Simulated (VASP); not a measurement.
# Cu16HCF3 in VASP: single point with PBE+D3(BJ)

Aim: the single point of Cu16HCF3 with PBE+D3(BJ).

All numbers are computed with VASP 6.6.1; they aren't measurements. Logs are shortened: lines on timing, memory, paths and dates and some standing lists are left out, and cuts for length are marked.

## 1. The cell of the first run

The cell holds a slab with vacuum, 21 atoms: a = 5.039 Å, b = 5.039 Å, c = 25.585 Å, α = 90.00°, β = 90.00°, γ = 90.00°.

## 2. Single point, PBE+D3(BJ)

INCAR reads:

```
PREC     = Accurate       # precision mode
ENCUT    = 520            # plane-wave cutoff, eV
EDIFF    = 1E-6           # SCF threshold, eV
ISMEAR   = 0              # smearing method
SIGMA    = 0.1            # smearing width, eV
LREAL    = Auto         
LASPH    = True           # aspherical terms in the spheres
NELM     = 100            # most SCF steps
ALGO     = Normal         # electronic algorithm
ISIF     = 2              # what is computed and relaxed
LWAVE    = False          # write WAVECAR
LCHARG   = False          # write CHGCAR
LDIPOL   = True         
IDIPOL   = 3            
DIPOL    = 0.5 0.5 0.474
GGA      = PE             # functional
IVDW     = 12             # dispersion correction
NBANDS   = 117            # bands
```

KPOINTS reads:

```
Automatic mesh
0
Gamma
  4 4 1
```

POSCAR reads:

```
Cu16HCF3
1.0
    5.0393684366      0.0000000000      0.0000000000
    0.0000000000      5.0393684366      0.0000000000
    0.0000000000      0.0000000000     25.5853573916
Cu F C H
16 3 1 1
Direct
    0.2500000000      0.2500000000      0.3126788450
    0.2500000000      0.7500000000      0.3126788450
    0.7500000000      0.2500000000      0.3126788450
    0.7500000000      0.7500000000      0.3126788450
    0.5000000000      0.5000000000      0.3823157772
    0.5000000000      0.0000000000      0.3823157772
    0.0000000000      0.5000000000      0.3823157772
    0.0000000000      0.0000000000      0.3823157772
    0.7502613572      0.7496870223      0.4534431917
    0.7502831677      0.2502428426      0.4533838192
    0.2496084990      0.7496654487      0.4533719045
    0.2495860811      0.2502649941      0.4533066412
   -0.0000073215      0.0000967448      0.5225175029
    0.0004199635      0.4995921767      0.5224767028
    0.4992747750      0.0003947051      0.5217414236
    0.4998211124      0.4997460161      0.5224606165
    0.6159082319      0.8614827777      0.7044075268
    0.6292821186      0.5490392963      0.6449902077
    0.9338466861      0.8602724862      0.6460259859
    0.6724841462      0.8107272048      0.6542008517
    0.5504171407      0.9324550188      0.6276688543
```

Potentials or basis: VASP PAW PBE potentials, release 64 (Cu, F, C, H).

Run with:

```console
$ cat potpaw_PBE.64/Cu/POTCAR potpaw_PBE.64/F/POTCAR potpaw_PBE.64/C/POTCAR potpaw_PBE.64/H/POTCAR > POTCAR
$ mpirun -np 1 vasp_std > vasp.out
```

OUTCAR:

```text
PREC = Accurate
   ENCUT = 520
   EDIFF = 1E-6
   ISMEAR = 0
   LREAL = Auto
   LASPH = True
   NELM = 100
   ISIF = 2
   GGA = PE
   IVDW = 12
 IVDW          = 12

 ion  position               nearest neighbor table
   1  0.250  0.250  0.313-   2 2.52   3 2.52   2 2.52   3 2.52   7 2.52   8 2.52   5 2.52   6 2.52

   2  0.250  0.750  0.313-   1 2.52   4 2.52   1 2.52   4 2.52   7 2.52   8 2.52   5 2.52   6 2.52

   3  0.750  0.250  0.313-   1 2.52   4 2.52   4 2.52   1 2.52   7 2.52   8 2.52   5 2.52   6 2.52
[... 23 lines left out ...]
  15  0.499  0.000  0.522-  12 2.50  11 2.50  10 2.50   9 2.50  13 2.52  16 2.52  16 2.52  13 2.52

  16  0.500  0.500  0.522-   9 2.51  10 2.51  11 2.51  12 2.51  15 2.52  14 2.52  14 2.52  15 2.52

  17  0.616  0.861  0.704-  20 1.34
  18  0.629  0.549  0.645-  20 1.36
  19  0.934  0.860  0.646-  20 1.36
  20  0.672  0.811  0.654-  21 1.10  17 1.34  19 1.36  18 1.36
  21  0.550  0.932  0.628-  20 1.10

  LATTYP: Found a simple tetragonal cell.
 ALAT       =     5.0393684366
 C/A-ratio  =     5.0770960118

  Lattice vectors:

 A1 = (   5.0393684366,   0.0000000000,   0.0000000000)
 A2 = (   0.0000000000,   5.0393684366,   0.0000000000)
 A3 = (   0.0000000000,   0.0000000000,  25.5853573916)

Analysis of symmetry for initial positions (statically):
=====================================================================
 Subroutine PRICEL returns:
 Original cell was already a primitive cell.

 Routine SETGRP: Setting up the symmetry group for a
 simple tetragonal supercell.

 Subroutine GETGRP returns: Found  1 space group operations
 (whereof  1 operations were pure point group operations)
 out of a pool of 16 trial point group operations.

The static configuration has the point symmetry C_1 .

Analysis of symmetry for dynamics (positions and initial velocities):
=====================================================================
 Subroutine PRICEL returns:
 Original cell was already a primitive cell.

 Routine SETGRP: Setting up the symmetry group for a
 simple tetragonal supercell.

 Subroutine GETGRP returns: Found  1 space group operations
 (whereof  1 operations were pure point group operations)
 out of a pool of 16 trial point group operations.

The dynamic configuration has the point symmetry C_1 .

 Subroutine INISYM returns: Found  1 space group operations
 (whereof  1 operations are pure point group operations),
 and found     1 'primitive' translations

----------------------------------------------------------------------------------------

                                     Primitive cell

  volume of cell :     649.7461

  direct lattice vectors                    reciprocal lattice vectors
     5.039368437  0.000000000  0.000000000     0.198437565  0.000000000  0.000000000
     0.000000000  5.039368437  0.000000000     0.000000000  0.198437565  0.000000000
     0.000000000  0.000000000 25.585357392     0.000000000  0.000000000  0.039084856

  length of vectors
     5.039368437  5.039368437 25.585357392     0.198437565  0.198437565  0.039084856

  position of ions in fractional coordinates (direct lattice)
     0.250000000  0.250000000  0.312678845
     0.250000000  0.750000000  0.312678845
     0.750000000  0.250000000  0.312678845
     0.750000000  0.750000000  0.312678845
     0.500000000  0.500000000  0.382315777
     0.500000000  0.000000000  0.382315777
[... 13 lines left out ...]
     0.672484146  0.810727205  0.654200852
     0.550417141  0.932455019  0.627668854

  ion indices of the primitive-cell ions
   primitive index   ion index
                 1           1
                 2           2
                 3           3
                 4           4
                 5           5
                 6           6
[... 13 lines left out ...]
                20          20
                21          21

----------------------------------------------------------------------------------------

 KPOINTS: Automatic mesh

Automatic generation of k-mesh.
 Grid dimensions read from file:
 generate k-points for:    4    4    1

 Generating k-lattice:

  Cartesian coordinates                     Fractional coordinates (reciprocal lattice)
     0.049609391  0.000000000  0.000000000     0.250000000  0.000000000  0.000000000
     0.000000000  0.049609391  0.000000000     0.000000000  0.250000000  0.000000000
     0.000000000  0.000000000  0.039084856     0.000000000  0.000000000  1.000000000

  Length of vectors
     0.049609391  0.049609391  0.039084856

  Shift w.r.t. Gamma in fractional coordinates (k-lattice)
     0.000000000  0.000000000  0.000000000

 Subroutine IBZKPT returns following result:
 ===========================================

 Found     10 irreducible k-points:

 Following reciprocal coordinates:
            Coordinates               Weight
  0.000000  0.000000  0.000000      1.000000
  0.250000  0.000000  0.000000      2.000000
  0.000000  0.250000  0.000000      2.000000
  0.500000  0.000000  0.000000      1.000000
  0.000000  0.500000  0.000000      1.000000
  0.250000  0.250000  0.000000      2.000000
 -0.250000  0.250000  0.000000      2.000000
  0.500000  0.250000  0.000000      2.000000
 -0.250000  0.500000  0.000000      2.000000
  0.500000  0.500000  0.000000      1.000000
   k-points           NKPTS =     10   k-points in BZ     NKDIM =     10   number of bands    NBANDS=    117
   number of dos      NEDOS =    301   number of ions     NIONS =     21
   total plane-waves  NPLWV = 307200
   dimension x,y,z NGX =    40 NGY =   40 NGZ =  192
   dimension x,y,z NGXF=    80 NGYF=   80 NGZF=  384
   ions per type =              16   3   1   1
   NGX,Y,Z   is equivalent  to a cutoff of  13.20, 13.20, 12.48 a.u.
   NGXF,Y,Z  is equivalent  to a cutoff of  26.39, 26.39, 24.95 a.u.
 SYSTEM =  unknown system
   PREC   = accura    normal or accurate (medium, high low for compatibility)
   ISTART =      0    job   : 0-new  1-cont  2-samecut
   ICHARG =      2    charge: 1-file 2-atom 10-const
   ISPIN  =      1    spin polarized calculation?
   LNONCOLLINEAR =      F non collinear calculations
   LSORBIT =      F    spin-orbit coupling
   LASPH  =      T    aspherical Exc in radial PAW
   ENCUT  =  520.0 eV  38.22 Ry    6.18 a.u.   9.37  9.37 47.57*2*pi/ulx,y,z
   NELM   =    100;   NELMIN=  2; NELMDL= -5     # of ELM steps
   EDIFF  = 0.1E-05   stopping-criterion for ELM
   LREAL  =      T    real-space projection
   EDIFFG = 0.1E-04   stopping-criterion for IOM
   NSW    =      0    number of steps for IOM
   IBRION =     -1    ionic relax: 0-MD 1-quasi-New 2-CG
   NFREE  =      0    steps in history (QN), initial steepest desc. (CG)
   ISIF   =      2    stress and relaxation
   ISYM   =      2    0-nonsym 1-usesym 2-fastsym
   POTIM  = 0.5000    time-step for ionic-motion
   TEBEG  =    0.0;   TEEND  =   0.0 temperature during run
   PSTRESS=    0.0 pullay stress
   NELECT =     202.0000    total number of electrons
   NUPDOWN=      -1.0000    fix difference up-down
   EMIN   =  10.00;   EMAX   =-10.00  energy-range for DOS
   EFERMI =   0.00;   METHOD = LEGACY
   ISMEAR =     0;   SIGMA  =   0.10  broadening in eV -4-tet -1-fermi 0-gaus
   EFERMI_NEDOS =   21; number of points for ismear=-14 and -15
   IALGO  =     38    algorithm
   IMIX   =      4    mixing-type and parameters
     AMIX     =   0.40;   BMIX     =  1.00
     AMIX_MAG =   1.60;   BMIX_MAG =  1.00
  volume/ion in A,a.u.               =      30.94       208.80
  Fermi-wavevector in a.u.,A,eV,Ry     =   1.109032  2.095766 16.734511  1.229952
  Thomas-Fermi vector in A             =   2.245566
   LORBIT       =      0    0 simple, 1 ext, 2 COOP (PROOUT), +10 PAW based schemes
   GGA     = PE    functional components
   LHFCALC =     F    Hartree Fock is set to
   AEXX    =    0.0000 exact exchange contribution
   IVDW    =    12    specifies the selected vdW correction
   LEPSILON=     F    determine dielectric tensor
   LRPA    =     F    only Hartree local field effects (RPA)
 non-spin polarized calculation
 Gauss-broadening in eV      SIGMA  =   0.10
  energy-cutoff  :      520.00
  volume of cell :      649.75
 maximum number of plane-waves:     17547
 NGX is ok and might be reduce to    40

 dipolmoment           0.000000      0.000000     -0.017757 electrons x Angstroem

 number of electron     202.0000042 magnetization

 dipolmoment           0.000000      0.000000      0.107717 electrons x Angstroem

 Free energy of the ion-electron system (eV)
  ---------------------------------------------------
  ext. energy  EPLUGINS =         0.00000000
  ---------------------------------------------------
  free energy    TOTEN  =       -79.81961710 eV

  energy without entropy =      -79.77529032  energy(sigma->0) =      -79.79745371

 E-fermi :  -0.6831     XC(G=0):  -5.1538

 val. band max:       -0.7081737278   @ k =   0.0000   0.0000   0.0000
 cond. band min:      -0.6201005231   @ k =   0.0000   0.2500   0.0000
 fundamental gap:      0.0880732047
 Fermi energy:        -0.6831371094

 k-point     1 :       0.0000    0.0000    0.0000
  band No.  band energies     occupation
      1     -29.2636      2.00000
      2     -27.0396      2.00000
      3     -27.0143      2.00000
      4     -13.9060      2.00000
      5     -11.0026      2.00000
      6     -10.7934      2.00000
[... 1149 lines left out ...]
    112       4.3676      0.00000
    113       4.4895      0.00000
 [bands above 113 left out]

------------------------ aborting loop because EDIFF is reached ----------------------------------------

 vacuum level on the upper side and lower side of the slab       (xc-potential included)         0.228        -0.518

 Edisp (eV)   -6.99590

 E8    (eV) :    -3.0809

  FORCE on cell =-STRESS in cart. coord.  units (eV):
  Direction    XX          YY          ZZ          XY          YZ          ZX
  --------------------------------------------------------------------------------------
  -------------------------------------------------------------------------------------
  Total      -4.55292    -4.53860     0.21856     0.13909     0.20027    -0.17435
  in kB     -11.22683   -11.19151     0.53894     0.34298     0.49384    -0.42991
  external pressure =       -7.29 kB  Pullay stress =        0.00 kB

 VOLUME and BASIS-vectors are now :
 -----------------------------------------------------------------------------
  energy-cutoff  :      520.00
  volume of cell :      649.75
      direct lattice vectors                 reciprocal lattice vectors
     5.039368437  0.000000000  0.000000000     0.198437565  0.000000000  0.000000000
     0.000000000  5.039368437  0.000000000     0.000000000  0.198437565  0.000000000
     0.000000000  0.000000000 25.585357392     0.000000000  0.000000000  0.039084856

 POSITION                                       TOTAL-FORCE (eV/Angst)
 -----------------------------------------------------------------------------------
      1.25984      1.25984      8.00000        -0.002612      0.003120      0.042810
      1.25984      3.77953      8.00000        -0.002339     -0.003654      0.044076
      3.77953      1.25984      8.00000         0.002845      0.002868      0.044144
      3.77953      3.77953      8.00000         0.002564     -0.003404      0.045329
      2.51968      2.51968      9.78169         0.003568      0.002195     -0.066650
      2.51968      0.00000      9.78169         0.002923     -0.003311     -0.053698
[... 13 lines left out ...]
      3.38890      4.08555     16.73796        -0.216892      0.222045     -0.270879
      2.77375      4.69898     16.05913         0.005213     -0.007271      0.010800
 -----------------------------------------------------------------------------------
    total drift:                               -0.002884      0.005411      0.002089

  FREE ENERGIE OF THE ION-ELECTRON SYSTEM (eV)
  ---------------------------------------------------
  free  energy   TOTEN  =       -86.8155154975 eV

  energy  without entropy=      -86.7711887200  energy(sigma->0) =      -86.79335211

 vacuum level on the upper side and lower side of the slab         4.417         3.665
```

It took 78 min on 1 thread of Intel Xeon 8259CL, shared host; peak memory 0.95 GiB.

What came out:

* Free energy: -86.8155 eV
* Largest force: 0.422 eV/Å
* Band gap on the k mesh: zero (bands 101 and 102 overlap by 0.93 eV)
* Dispersion energy per atom: -0.333 eV

Forces in eV/Å, atoms in the order of the input:
```
Cu  -0.003  0.003  0.043
Cu  -0.002 -0.004  0.044
Cu   0.003  0.003  0.044
Cu   0.003 -0.003  0.045
Cu   0.004  0.002 -0.067
Cu   0.003 -0.003 -0.054
Cu  -0.004  0.003 -0.077
Cu  -0.004 -0.004 -0.068
Cu   0.000 -0.001 -0.003
Cu   0.000  0.001 -0.004
Cu   0.000 -0.001 -0.003
Cu   0.000  0.001 -0.002
Cu   0.000 -0.001  0.024
Cu  -0.001  0.000  0.025
Cu   0.002  0.000  0.021
Cu   0.001  0.000  0.027
F   -0.092  0.090  0.402
F   -0.060 -0.366 -0.078
F    0.363  0.066 -0.061
C   -0.217  0.222 -0.271
H    0.005 -0.007  0.011
```

The gap in the log of VASP goes by the Fermi energy; the results here count the filled bands.